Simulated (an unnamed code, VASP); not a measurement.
**PbS in VASP and in the unnamed code**

```
CELL_PARAMETERS angstrom
0.00000 3.00453 3.00453
3.00453 0.00000 3.00453
3.00453 3.00453 0.00000
ATOMIC_POSITIONS crystal
Pb 0.50000 0.50000 0.50000
S 0.01997 0.01997 0.98003
```

Alike in both runs: task single point; functional PBE; k mesh 10 × 10 × 10; occupations gaussian, width 0.05 eV; no spin polarisation.

```csv
,VASP,unnamed code
version,VASP 6.6.1,unnamed code
potentials or method,"VASP PAW PBE potentials, release 64 (Pb_d, S)","scalar-relativistic, plane waves, PAW"
plane-wave cutoff (eV),520,420
valence electrons in the cell,20,20
```

|  | VASP | unnamed code | unnamed code less VASP |
| --- | --- | --- | --- |
| gap on the k mesh at the Fermi level (eV) | 0.61 | 0.61 | -0.006 |
| least direct gap on the mesh (eV) | 0.61 | 0.61 | -0.006 |
| pressure (GPa) | 0.1 | 0.2 | +0.07 |
| traceless stress, the component that is largest in VASP (GPa) | 0.33 | 0.33 | -0.002 |
| rms of the force components (eV/Å) | 0.025 | 0.024 | -0.0007 |

Atom by atom the forces differ by 0.001 eV/Å (rms over components).

Neither program's run includes spin-orbit coupling.

Run times:

- unnamed code: 1.8 s of wall time on 4 threads of an Arm Neoverse V2, started by `dft run input.yaml --threads 4 --pin off --max-ram 7168MiB --backend cpu --events-out ev --progress --plain --runs-dir out`.

Each run was timed once on a shared host, so it is rough. A time includes anything else that the run computed. The unnamed code was a development build. These times show the scale of the cost.
